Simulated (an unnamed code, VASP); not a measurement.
Tl in VASP and in the unnamed code

Contents of INCAR:

```
ALGO = Normal
EDIFF = 1E-6
ENCUT = 520
GGA = PS
GGA_COMPAT = F
ISIF = 2
ISMEAR = -1
LASPH = T
LCHARG = T
LORBIT = 11
LORBMOM = T
LREAL = F
LSORBIT = T
LVHAR = T
LWAVE = F
MAGMOM = 0 0 0 0 0 0
NBANDS = 38
NELM = 150
PREC = Accurate
SIGMA = 0.05
```

File KPOINTS:

```
k-points
0
Gamma
  7 7 4
```

Contents of POSCAR:

```
Tl
1.0
    3.4560000000      0.0000000000      0.0000000000
   -1.7280000000      2.9929837955      0.0000000000
    0.0000000000      0.0000000000      5.5250000000
Tl
2
Direct
    0.6666666667      0.3333333333      0.7500000000
    0.3333333333      0.6666666667      0.2500000000
```

File input.yaml:

```yaml
crystal:
  lattice:
    - [3.456, 0.0, 0.0]
    - [-1.728, 2.9929837955, 0.0]
    - [0.0, 0.0, 5.525]
  atoms:
    - { symbol: Tl, position: [0.6666666667, 0.3333333333, 0.75] }
    - { symbol: Tl, position: [0.3333333333, 0.6666666667, 0.25] }
kpoints:
  mp_grid: { grid: [7, 7, 4] }
  band_path:
    path:
      - [0.0, 0.0, 0.0]
      - [0.5, 0.0, 0.0]
      - [0.3333333333, 0.3333333333, 0.0]
      - [0.0, 0.0, 0.0]
      - [0.0, 0.0, 0.5]
      - [0.5, 0.0, 0.5]
      - [0.3333333333, 0.3333333333, 0.5]
      - [0.0, 0.0, 0.5]
    npoints: 10
scf:
  occupations: { method: fermi_dirac, width: 0.05 }
hamiltonian:
  xc: pbesol
  pseudopotentials: { kind: all_electron, lapw: { basis_error: 0.001 } }
magnetization:
  noncollinear: true
  spin_orbit: true
output:
  forces: true
  stress: true
  eigenvalues: true
```

Alike in both runs: functional PBEsol; k mesh 7 × 7 × 4; occupations fermi-dirac, width 0.05 eV; non-collinear spin, spin-orbit coupling.

|  | VASP | unnamed code |
| --- | --- | --- |
| version | VASP 6.6.1 | unnamed code |
| potentials or method | VASP PAW PBE potentials, release 64 (Tl_d), cutoff 520 eV | all-electron LAPW, relativistic spinors |
| task | single point | band structure |

|  | VASP | unnamed code | unnamed code less VASP |
| --- | --- | --- | --- |
| pressure (GPa) | -0.4 | -0.5 | -0.12 |
| traceless stress, the component that is largest in VASP (GPa) | 0.88 | 0.87 | -0.009 |

VASP's potentials were made for PBE, not for PBEsol. The unnamed code ran all-electron here, and VASP with PAW potentials.

Noted on the unnamed code's run: the k mesh is thin for a metal, which can move the energy by tens of meV per atom.

How long it took:

- unnamed code: 5.7 min of wall time on 1 thread of an AMD EPYC (Zen 3), started by `dft run input.yaml --threads 1 --pin off --max-ram 3072MiB --backend cpu --events-out ev --progress --plain --runs-dir out`.

Each run was timed once on a host shared with other jobs, which can slow it. A run may also have computed things that aren't shown. The unnamed code was a development build. These times show the scale of the cost.
